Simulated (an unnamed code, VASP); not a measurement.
One calculation of CsPbI2Br, two programs

File POSCAR:

```
CsPbI2Br
1.0
    6.4899563446      0.0000000000      0.0000000000
    0.0000000000      6.4899563446      0.0000000000
    0.0000000000      0.0000000000      6.0404333081
Cs Pb I Br
1 1 2 1
Direct
    0.5000000000      0.5000000000      0.5000000000
    0.0000000000      0.0000000000      0.0000000000
    0.0000000000      0.5000000000      0.0000000000
    0.5000000000      0.0000000000      0.0000000000
    0.0000000000      0.0000000000      0.5000000000
```

File INCAR.step1:

```
ALGO = Normal
EDIFF = 1E-4
ENCUT = 520
GGA = PE
ISMEAR = 0
LASPH = T
LCHARG = F
LREAL = F
LWAVE = T
NBANDS = 30
NELM = 80
PREC = Accurate
SIGMA = 0.01
```

The input INCAR.step2:

```
ALGO = Normal
EDIFF = 1E-6
ENCUT = 520
ISIF = 2
ISMEAR = 0
ISTART = 1
LASPH = T
LCHARG = F
LMIXTAU = T
LREAL = F
LWAVE = F
METAGGA = R2SCAN
NBANDS = 30
NELM = 80
PREC = Accurate
SIGMA = 0.01
```

File KPOINTS:

```
k-points
0
Gamma
  4 4 4
```

Input for the unnamed code:

```yaml
crystal:
  lattice:
    - [6.4899563446, 0.0, 0.0]
    - [0.0, 6.4899563446, 0.0]
    - [0.0, 0.0, 6.0404333081]
  atoms:
    - { symbol: Cs, position: [0.5, 0.5, 0.5] }
    - { symbol: Pb, position: [0.0, 0.0, 0.0] }
    - { symbol: I, position: [0.0, 0.5, 0.0] }
    - { symbol: I, position: [0.5, 0.0, 0.0] }
    - { symbol: Br, position: [0.0, 0.0, 0.5] }
kpoints:
  mp_grid: { grid: [4, 4, 4] }
hamiltonian:
  xc: r2scan
scf:
  occupations: { method: fixed }
  n_extra_bands: 5
output:
  forces: true
  stress: true
  eigenvalues: true
```

Alike in both runs: task single point; functional r2SCAN; k mesh 4 × 4 × 4; no spin polarisation.

```csv
,VASP,unnamed code
version,VASP 6.6.1,unnamed code
potentials or method,"VASP PAW PBE potentials, release 64 (Cs_sv, Pb_d, I, Br)","plane waves, PAW"
plane-wave cutoff (eV),520,500
occupations,"gaussian, width 0.01 eV",fixed
valence electrons in the cell,44,64
```

```tsv
	VASP	unnamed code	unnamed code less VASP
gap on the k mesh at the Fermi level (eV)	1.93	1.93	-0.005
pressure (GPa)	-0.9	-0.9	+0.01
```

VASP's potentials were made for PBE, not for r2SCAN. VASP's potentials hold 44 valence electrons a cell and the unnamed code's 64, so a difference there can come from the potentials and not from the codes.

Spin-orbit coupling is off throughout.

Time and hardware:

|  | unnamed code | VASP |
| --- | --- | --- |
| wall time | 13 s | not given |
| run on | 2 threads | 1 core |
| processor | Arm Neoverse V1 | Intel Xeon Platinum 8559C (Emerald Rapids) |
| launch command | `dft run input.yaml --threads 2 --pin off --max-ram 3686MiB --backend cpu --events-out ev --progress --plain --runs-dir out` | `mpirun -np 1 vasp_std > vasp.out` |

Each time is that of a single run on a host shared with other jobs, which can slow it. A run may also have computed things that aren't shown. The unnamed code was a development build. These times show the scale of the cost.
